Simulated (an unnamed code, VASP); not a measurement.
Two plane-wave programs on TePb

```
Pb Te
1.0
     0.00000    3.22000    3.22000
     3.22000    0.00000    3.22000
     3.22000    3.22000    0.00000
Pb Te
1 1
Direct
  0.00000 0.00000 0.00000
  0.50000 0.50000 0.50000
```

Alike in both runs: task single point; functional PBE; dispersion D3(BJ); k mesh 6 × 6 × 6; occupations gaussian, width 0.1 eV; no spin polarisation.

```csv
,VASP,unnamed code
version,VASP 6.6.1,unnamed code
potentials or method,"VASP PAW PBE potentials, release 64 (Pb_d, Te)","scalar-relativistic, plane waves, PAW"
plane-wave cutoff (eV),500,420
valence electrons in the cell,20,30
```

```tsv
	VASP	unnamed code	unnamed code less VASP
gap on the k mesh at the Fermi level (eV)	0.71	0.71	+0.002
least direct gap on the mesh (eV)	0.71	0.71	+0.002
pressure (GPa)	0.6	0.6	+0.07
```

VASP's potentials hold 20 valence electrons a cell and the unnamed code's 30, so a difference there can come from the potentials and not from the codes.

Spin-orbit coupling is off throughout.

Run times:

- unnamed code: 0.67 s of wall time on 4 threads of an AMD EPYC 7R43 (Zen 3), started by `dft run input.yaml --threads 4 --pin off --max-ram 12288MiB --backend cpu --events-out ev --progress --plain --runs-dir out`.

Each time is that of a single run on a shared host, so it is rough. A time includes anything else that the run computed. The unnamed code was a development build. These times show the scale of the cost.
